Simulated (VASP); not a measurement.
Write the native input for VASP 6.6.1 that does the following.

- Task: single point
- Functional: r2SCAN
- Potentials or basis: VASP PAW PBE potentials, release 64 (Ga_d, N)
- Cutoff: 520 eV
- k mesh: 10 × 10 × 10
- Occupations: gaussian, width 0.05 eV
- Spin: no spin polarisation
- Dipole correction: no
- Further INCAR settings: ALGO = Normal; EDIFF = 1e-07; NBANDS = 16

Crystal: GaN.

```
CELL_PARAMETERS angstrom
0.00000 2.24894 2.24894
2.24894 0.00000 2.24894
2.24894 2.24894 0.00000
ATOMIC_POSITIONS crystal
Ga 0.00536 0.99464 0.00536
N 0.72332 0.77668 0.72332
```

This cell differs from its parent crystal: atoms displaced along a vibrational mode.

One way to write it, as run:

POSCAR

```
GaN
1.0
    0.0000000000      2.2489367689      2.2489367689
    2.2489367689      0.0000000000      2.2489367689
    2.2489367689      2.2489367689      0.0000000000
Ga N
1 1
Direct
    0.0053597319     -0.0053597319      0.0053597319
    0.7233207261      0.7766792739      0.7233207261
```

INCAR.step1

```
PREC = Accurate ; ENCUT = 520
ISMEAR = 0 ; SIGMA = 0.05
LREAL = F ; LASPH = T
NELM = 60 ; NBANDS = 16
GGA = PE ; ALGO = Normal
EDIFF = 1E-4 ; LWAVE = T
LCHARG = F
```

INCAR.step2

```
PREC = Accurate ; ENCUT = 520
EDIFF = 1E-7 ; ISMEAR = 0
SIGMA = 0.05 ; LREAL = F
LASPH = T ; NELM = 60
ALGO = Normal ; ISIF = 2
LWAVE = F ; LCHARG = F
METAGGA = R2SCAN ; LMIXTAU = T
NBANDS = 16 ; ISTART = 1
```

KPOINTS

```
Automatic mesh
0
Gamma
  10 10 10
```

Potentials or basis: VASP PAW PBE potentials, release 64 (Ga_d, N).

The run is started by

```bash
$ cat potpaw_PBE.64/Ga_d/POTCAR potpaw_PBE.64/N/POTCAR > POTCAR
$ cp INCAR.step1 INCAR
$ mpirun -np 1 vasp_std > vasp.out
$ cp INCAR.step2 INCAR
$ mpirun -np 1 vasp_std > vasp.out
```

It gave:

* Pressure: 3.2 GPa
* Largest force: 1.831 eV/Å
* Band gap on the k mesh: 1.96 eV

Caveat: the cell differs from its parent crystal (atoms displaced along a vibrational mode); the cell stands under pressure; the PAW data sets were made with another functional, which shifts forces and pressure a little.

It took 2.5 min on 1 thread of Intel(R) Xeon(R) Platinum 8259CL CPU @ 2.50GHz (Skylake/Cascade Lake), with other jobs on the host, peak memory 0.18 GiB.
